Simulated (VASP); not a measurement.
A run of VASP 6.6.1 is set up as follows.

INCAR

```
SYSTEM = CSO
ALGO = Normal
EDIFF = 1E-6
ENCUT = 600
GGA_COMPAT = .False.
ISIF = 2
ISMEAR = 0
LASPH = .True.
LCHARG = .False.
LREAL = .False.
LWAVE = .False.
NBANDS = 15
NELM = 120
PREC = Accurate
SIGMA = 0.02
```

File KPOINTS:

```
k-points
0
Gamma
  6 6 6
  0 0 0
```

Contents of POSCAR:

```
CSO
1.0
    2.8844180865      1.6653195587      1.8805854871
   -2.8844180865      1.6653195587      1.8805854871
    0.0000000000     -3.3306391174      1.8805854872
C S O
1 1 1
Direct
    0.7999813344      0.7999813344      0.7999813344
    0.5243452143      0.5243452143      0.5243452143
    1.0058734514      1.0058734514      1.0058734514
```

Potentials or basis: VASP PAW LDA potentials, release 64 (C, S, O).

Run with:

```sh
$ cat potpaw_LDA.64/C/POTCAR potpaw_LDA.64/S/POTCAR potpaw_LDA.64/O/POTCAR > POTCAR
$ mpirun -np 1 vasp_std > vasp.out
```

(1) Estimate the pressure.

(2) Predict the largest force.

## Answers

(1) 0.2 GPa.

(2) 1.138 eV/Å.

Caveat: forces of over 1 eV/Å act on the atoms, so gaps and moduli don't describe the material at rest.

Cost: the LDA single point behind this (3 atoms in its input) took 16 s of wall time on one MPI rank of Intel Xeon 8481C. The host was shared, so the time is rough.
